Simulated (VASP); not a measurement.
# InP (I-4m2) in VASP: notebook

The runs below take InP through single point, with PBEsol.

Everything below comes from runs of VASP 6.6.1. Logs are shortened: lines on timing, memory, paths and dates and some standing lists are left out, and cuts for length are marked.

## 1. The cell of the first run

Symmetry: I-4m2, No. 119, tetragonal system. The conventional cell has a = 4.198 Å, b = 4.198 Å, c = 5.824 Å, α = 90.00°, β = 90.00°, γ = 90.00°. In (site symmetry -4m2) has 4 P at 2.55 Å within 3.4 Å. Within 3.4 Å of P (site symmetry -4m2) lie 4 In at 2.55 Å.

## 2. Single point, PBEsol (strained cell)

Input file INCAR:

```
ALGO = Normal
EDIFF = 1E-6
ENCUT = 500
GGA = PS
GGA_COMPAT = F
ISIF = 2
ISMEAR = 0
LASPH = T
LCHARG = F
LREAL = F
LWAVE = F
NBANDS = 16
NELM = 120
PREC = Accurate
SIGMA = 0.02
```

Input file KPOINTS:

```
k-points
0
Gamma
  10 10 10
```

Input file POSCAR:

```
InP
1.0
    0.0000000000      2.9685800004      2.9122377146
    2.9685800004      0.0000000000      2.9122377146
    2.9685800004      2.9685800004      0.0000000000
In P
1 1
Direct
    0.0000000000      0.0000000000      0.0000000000
    0.2500000000      0.2500000000      0.2500000000
```

Potentials or basis: VASP PAW PBE potentials, release 64 (In_d, P).

Started as:

```sh
$ cat potpaw_PBE.64/In_d/POTCAR potpaw_PBE.64/P/POTCAR > POTCAR
$ mpirun -np 1 vasp_std > vasp.out
```

OUTCAR:

```text
EDIFF = 1E-6
   ENCUT = 500
   GGA = PS
   ISIF = 2
   ISMEAR = 0
   LASPH = T
   LREAL = F
   NELM = 120
   PREC = Accurate

 ion  position               nearest neighbor table
   1  0.000  0.000  0.000-   2 2.55   2 2.55   2 2.55   2 2.55
   2  0.250  0.250  0.250-   1 2.55   1 2.55   1 2.55   1 2.55

  LATTYP: Found a body centered tetragonal cell.
 ALAT       =     4.1982060976
 C/A-ratio  =     1.3873724381

  Lattice vectors:

 A1 = (   0.0000000000,  -2.9685800004,  -2.9122377146)
 A2 = (   0.0000000000,   2.9685800004,  -2.9122377146)
 A3 = (   2.9685800004,   0.0000000000,   2.9122377146)

Analysis of symmetry for initial positions (statically):
=====================================================================
 Subroutine PRICEL returns:
 Original cell was already a primitive cell.

 Routine SETGRP: Setting up the symmetry group for a
 body centered tetragonal supercell.

 Subroutine GETGRP returns: Found  8 space group operations
 (whereof  8 operations were pure point group operations)
 out of a pool of 16 trial point group operations.

The static configuration has the point symmetry D_2d.

Analysis of symmetry for dynamics (positions and initial velocities):
=====================================================================
 Subroutine PRICEL returns:
 Original cell was already a primitive cell.

 Routine SETGRP: Setting up the symmetry group for a
 body centered tetragonal supercell.

 Subroutine GETGRP returns: Found  8 space group operations
 (whereof  8 operations were pure point group operations)
 out of a pool of 16 trial point group operations.

The dynamic configuration has the point symmetry D_2d.

 Subroutine INISYM returns: Found  8 space group operations
 (whereof  8 operations are pure point group operations),
 and found     1 'primitive' translations

----------------------------------------------------------------------------------------

                                     Primitive cell

  volume of cell :      51.3280

  direct lattice vectors                    reciprocal lattice vectors
     0.000000000  2.968580000  2.912237715    -0.168430697  0.168430697  0.171689281
     2.968580000  0.000000000  2.912237715     0.168430697 -0.168430697  0.171689281
     2.968580000  2.968580000  0.000000000     0.168430697  0.168430697 -0.171689281

  length of vectors
     4.158556928  4.158556928  4.198206098     0.293623924  0.293623924  0.293623924

  position of ions in fractional coordinates (direct lattice)
[... 79 lines left out ...]
   EDIFF  = 0.1E-05   stopping-criterion for ELM
   LREAL  =      F    real-space projection
   EDIFFG = 0.1E-04   stopping-criterion for IOM
   NSW    =      0    number of steps for IOM
   IBRION =     -1    ionic relax: 0-MD 1-quasi-New 2-CG
   NFREE  =      0    steps in history (QN), initial steepest desc. (CG)
   ISIF   =      2    stress and relaxation
   ISYM   =      2    0-nonsym 1-usesym 2-fastsym
   POTIM  = 0.5000    time-step for ionic-motion
   TEBEG  =    0.0;   TEEND  =   0.0 temperature during run
   PSTRESS=    0.0 pullay stress
   NELECT =      18.0000    total number of electrons
   NUPDOWN=      -1.0000    fix difference up-down
   EMIN   =  10.00;   EMAX   =-10.00  energy-range for DOS
   EFERMI =   0.00;   METHOD = LEGACY
   ISMEAR =     0;   SIGMA  =   0.02  broadening in eV -4-tet -1-fermi 0-gaus
   EFERMI_NEDOS =   21; number of points for ismear=-14 and -15
   IALGO  =     38    algorithm
   IMIX   =      4    mixing-type and parameters
     AMIX     =   0.40;   BMIX     =  1.00
     AMIX_MAG =   1.60;   BMIX_MAG =  1.00
  volume/ion in A,a.u.               =      25.66       173.19
  Fermi-wavevector in a.u.,A,eV,Ry     =   1.154465  2.181623 18.133711  1.332790
  Thomas-Fermi vector in A             =   2.291102
   LORBIT       =      0    0 simple, 1 ext, 2 COOP (PROOUT), +10 PAW based schemes
   GGA     = PS    functional components
   LHFCALC =     F    Hartree Fock is set to
   AEXX    =    0.0000 exact exchange contribution
   IVDW    =     0    specifies the selected vdW correction
   LEPSILON=     F    determine dielectric tensor
   LRPA    =     F    only Hartree local field effects (RPA)
 non-spin polarized calculation
 Gauss-broadening in eV      SIGMA  =   0.02
  energy-cutoff  :      500.00
  volume of cell :       51.33
 maximum number of plane-waves:      1322
   NGX = 15   NGY = 15   NGZ = 15

 number of electron      18.0000003 magnetization

 Free energy of the ion-electron system (eV)
  ---------------------------------------------------
  ext. energy  EPLUGINS =         0.00000000
  ---------------------------------------------------
  free energy    TOTEN  =        -9.15400229 eV

  energy without entropy =       -9.15400229  energy(sigma->0) =       -9.15400229

 E-fermi :   5.0645     XC(G=0):  -9.3939

 val. band max:        4.9361286648   @ k =   0.0000   0.0000   0.0000
 cond. band min:       5.3868606115   @ k =   0.0000   0.0000   0.0000
 fundamental gap:      0.4507319467
 Fermi energy:         5.0644962268

 k-point     1 :       0.0000    0.0000    0.0000
  band No.  band energies     occupation
      1      -9.2332      2.00000
      2      -9.2332      2.00000
      3      -9.2254      2.00000
      4      -9.0868      2.00000
      5      -9.0847      2.00000
      6      -6.5352      2.00000
[... 433 lines left out ...]
      3      -9.1559      2.00000
      4      -9.1229      2.00000
      5      -9.0574      2.00000
      6      -4.8695      2.00000
[... 8 lines left out ...]
     15      15.3987      0.00000
     16      17.4154      0.00000

 [... further k-points ...]

------------------------ aborting loop because EDIFF is reached ----------------------------------------

  FORCE on cell =-STRESS in cart. coord.  units (eV):
  Direction    XX          YY          ZZ          XY          YZ          ZX
  --------------------------------------------------------------------------------------
  -------------------------------------------------------------------------------------
  Total       -0.3125007     -0.3125007     -0.0633096      0.0000000      0.0000000      0.0000000
  in kB       -9.7545492     -9.7545492     -1.9761784      0.0000000      0.0000000      0.0000000
  external PRESSURE =      -7.1617589 kB  Pullay stress =       0.0000000 kB

 VOLUME and BASIS-vectors are now :
 -----------------------------------------------------------------------------
  energy-cutoff  :      500.00
  volume of cell :       51.33
      direct lattice vectors                 reciprocal lattice vectors
     0.000000000  2.968580000  2.912237715    -0.168430697  0.168430697  0.171689281
     2.968580000  0.000000000  2.912237715     0.168430697 -0.168430697  0.171689281
     2.968580000  2.968580000  0.000000000     0.168430697  0.168430697 -0.171689281

 POSITION                                       TOTAL-FORCE (eV/Angst)
 -----------------------------------------------------------------------------------
      0.00000      0.00000      0.00000         0.000000      0.000000     -0.000000
      1.48429      1.48429      1.45612        -0.000000     -0.000000      0.000000
 -----------------------------------------------------------------------------------
    total drift:                                0.000000      0.000000     -0.000005

  FREE ENERGIE OF THE ION-ELECTRON SYSTEM (eV)
  ---------------------------------------------------
  free  energy   TOTEN  =        -9.1540022879 eV

  energy  without entropy=       -9.1540022879  energy(sigma->0) =       -9.15400229
```

OSZICAR:

```text
N       E                     dE             d eps       ncg     rms          rms(c)
DAV:   1     0.110347450121E+03    0.11035E+03   -0.81694E+03  3288   0.121E+03
DAV:   2    -0.204262750076E+01   -0.11239E+03   -0.10756E+03  3616   0.291E+02
DAV:   3    -0.934954953098E+01   -0.73069E+01   -0.72735E+01  4320   0.739E+01
DAV:   4    -0.954141745760E+01   -0.19187E+00   -0.19181E+00  4232   0.130E+01
DAV:   5    -0.955028257046E+01   -0.88651E-02   -0.88650E-02  4912   0.240E+00    0.531E+00
DAV:   6    -0.918895040675E+01    0.36133E+00   -0.56754E-01  5280   0.131E+01    0.310E+00
DAV:   7    -0.915635414716E+01    0.32596E-01   -0.13203E-01  4752   0.320E+00    0.109E+00
DAV:   8    -0.915370207033E+01    0.26521E-02   -0.13629E-02  4112   0.133E+00    0.295E-01
DAV:   9    -0.915391280012E+01   -0.21073E-03   -0.11161E-03  4280   0.371E-01    0.141E-01
DAV:  10    -0.915397452817E+01   -0.61728E-04   -0.15830E-04  5064   0.143E-01    0.920E-02
DAV:  11    -0.915400306909E+01   -0.28541E-04   -0.42190E-05  3992   0.698E-02    0.319E-02
DAV:  12    -0.915400228791E+01    0.78118E-06   -0.47686E-06  4008   0.241E-02
   1 F= -.91540023E+01 E0= -.91540023E+01  d E =-.145025E-22
```

stdout:

```text
POSCAR found type information on POSCAR InP
 POSCAR found :  2 types and       2 ions
 scaLAPACK will be used
 -----------------------------------------------------------------------------
|                                                                             |
|                                                                             |
|     You enforced a specific xc type in the INCAR file but a different       |
|     I HOPE YOU KNOW WHAT YOU ARE DOING!                                     |
|                                                                             |
 -----------------------------------------------------------------------------

 LDA part: xc-table for (Slater+PW92), standard interpolation
 POSCAR, INCAR and KPOINTS ok, starting setup
 FFT: planning ... GRIDC
 FFT: planning ... GRID_SOFT
 FFT: planning ... GRID
 WAVECAR not read
 entering main loop
```

Run time: 79 s. Hardware: 1 thread of Intel Xeon Platinum 8259CL at 2.50GHz (Skylake/Cascade Lake), shared host; peak memory 0.22 GiB.

What came out:

```
Free energy            : -9.1540 eV
Pressure               : -0.7 GPa
Band gap on the k mesh : 0.45 eV
```

Caveat: the cell differs from its parent crystal (strained cell); semilocal functionals underestimate gaps, and a narrow one can read as zero; the PAW data sets were made with another functional, which shifts forces and pressure a little; spin-orbit coupling is left out, which moves the levels of the heavy elements.

## 3. Single point, PBEsol (strained cell)

Input file INCAR:

```
PREC = Accurate ; ENCUT = 500
EDIFF = 1E-6 ; ISMEAR = 0
SIGMA = 0.02 ; LREAL = F
LASPH = T ; NELM = 120
ALGO = Normal ; ISIF = 2
LWAVE = F ; LCHARG = F
GGA = PS ; NBANDS = 16
GGA_COMPAT = F
```

Input file KPOINTS:

```
Automatic mesh
0
Gamma
  10 10 10
```

Input file POSCAR:

```
InP
1.0
    0.0000000000      2.9685800004      2.9058100529
    2.9685800004      0.0000000000      2.9058100529
    2.9685800004      2.9685800004      0.0000000000
In P
1 1
Direct
    0.0000000000      0.0000000000      0.0000000000
    0.2500000000      0.2500000000      0.2500000000
```

Potentials or basis: VASP PAW PBE potentials, release 64 (In_d, P).

Started as:

```sh
$ cat potpaw_PBE.64/In_d/POTCAR potpaw_PBE.64/P/POTCAR > POTCAR
$ mpirun -np 1 vasp_std > vasp.out
```

Wall time 62 s (1 thread of Intel Xeon Platinum 8259CL at 2.50GHz (Skylake/Cascade Lake), shared host); peak memory 0.22 GiB.

It converged, with:

- Free energy: -9.1540 eV
- Pressure: -0.6 GPa
- Band gap on the k mesh: 0.46 eV

Stress tensor (GPa, compression positive):
```
-0.87  0.00  0.00
 0.00 -0.87  0.00
 0.00  0.00  0.00
```

Levels at points of the mesh, in eV from the valence-band top:
```csv
k point,band 7,band 8,band 9,band 10,band 11,band 12
"(0.00, 0.00, 0.00)",-0.10,-0.10,0.00,0.46,3.93,3.97
"(0.50, 0.00, 0.00)",-5.77,-1.09,-0.96,1.29,4.60,4.75
"(0.50, 0.50, 0.00)",-5.72,-2.44,-2.44,1.52,1.98,9.05
"(0.50, 0.00, 0.50)",-5.85,-2.32,-2.31,1.64,2.17,8.85
```

Caveat: the cell differs from its parent crystal (strained cell); semilocal functionals underestimate gaps, and a narrow one can read as zero; the PAW data sets were made with another functional, which shifts forces and pressure a little; spin-orbit coupling is left out, which moves the levels of the heavy elements.

## 4. Single point, PBEsol

This run uses another cell than the first one, of 25.61 Å³/atom.

Input file INCAR:

```
PREC     = Accurate       # precision mode
ENCUT    = 500            # plane-wave cutoff, eV
EDIFF    = 1E-6           # SCF threshold, eV
ISMEAR   = 0              # smearing method
SIGMA    = 0.01           # smearing width, eV
LREAL    = F              # projectors in reciprocal space
LASPH    = T              # aspherical terms in the spheres
NELM     = 120            # most SCF steps
ALGO     = Normal         # electronic algorithm
ISIF     = 2              # what is computed and relaxed
LWAVE    = F              # write WAVECAR
LCHARG   = F              # write CHGCAR
GGA      = PS             # functional
NBANDS   = 16             # bands
GGA_COMPAT= F
```

Input file KPOINTS:

```
regular mesh
0
Gamma
  10 10 10
```

POSCAR is that of step 3.

Started as:

```sh
$ cat potpaw_PBE.64/In_d/POTCAR potpaw_PBE.64/P/POTCAR > POTCAR
$ mpirun -np 1 vasp_std > vasp.out
```

Wall time 73 s (1 thread of Intel Xeon Platinum 8259CL at 2.50GHz (Skylake/Cascade Lake), shared host); peak memory 0.22 GiB.

The run converged. Its results:

- Free energy: -9.1540 eV
- Pressure: -0.6 GPa
- Band gap on the k mesh: 0.46 eV

Stress tensor (GPa, compression positive):
```
-0.87  0.00  0.00
 0.00 -0.87  0.00
 0.00  0.00  0.00
```

Levels at points of the mesh, in eV from the valence-band top:
| k point | band 5 | band 6 | band 7 | band 8 | band 9 | band 10 | band 11 | band 12 | band 13 | band 14 |
| --- | --- | --- | --- | --- | --- | --- | --- | --- | --- | --- |
| (0.00, 0.00, 0.00) | -14.03 | -11.49 | -0.10 | -0.10 | 0.00 | 0.46 | 3.93 | 3.97 | 3.97 | 8.21 |
| (0.50, 0.00, 0.00) | -14.01 | -9.80 | -5.77 | -1.09 | -0.96 | 1.29 | 4.60 | 4.75 | 6.85 | 9.16 |
| (0.50, 0.50, 0.00) | -13.99 | -9.11 | -5.72 | -2.44 | -2.44 | 1.52 | 1.98 | 9.05 | 9.34 | 9.34 |
| (0.50, 0.00, 0.50) | -14.00 | -9.18 | -5.85 | -2.32 | -2.31 | 1.64 | 2.17 | 8.85 | 9.27 | 9.40 |

Caveat: semilocal functionals underestimate gaps, and a narrow one can read as zero; the PAW data sets were made with another functional, which shifts forces and pressure a little; spin-orbit coupling is left out, which moves the levels of the heavy elements.

## 5. Summary

```csv
cell,smearing,gap on the mesh (eV),pressure (GPa)
"a = 4.159, b = 4.159, c = 4.198 Å, angles 59.7, 59.7, 60.6°, 2 atoms",gaussian 0.02 eV,0.45,-0.7
"a = 4.154, b = 4.154, c = 4.198 Å, angles 59.6, 59.6, 60.7°, 2 atoms",gaussian 0.02 eV,0.46,-0.6
"a = 4.154, b = 4.154, c = 4.198 Å, angles 59.6, 59.6, 60.7°, 2 atoms",gaussian 0.01 eV,0.46,-0.6
```

Alike in all rows: task single point; level PBEsol; potentials or basis VASP PAW PBE potentials, release 64 (In_d, P); no spin polarisation; k mesh 10 × 10 × 10; cutoff (eV) 500.

Caveats: semilocal functionals underestimate gaps, and a narrow one can read as zero; the PAW data sets were made with another functional, which shifts forces and pressure a little; spin-orbit coupling is left out, which moves the levels of the heavy elements.

Total energies depend on the potentials used, so only differences within one code and one set of settings carry meaning.
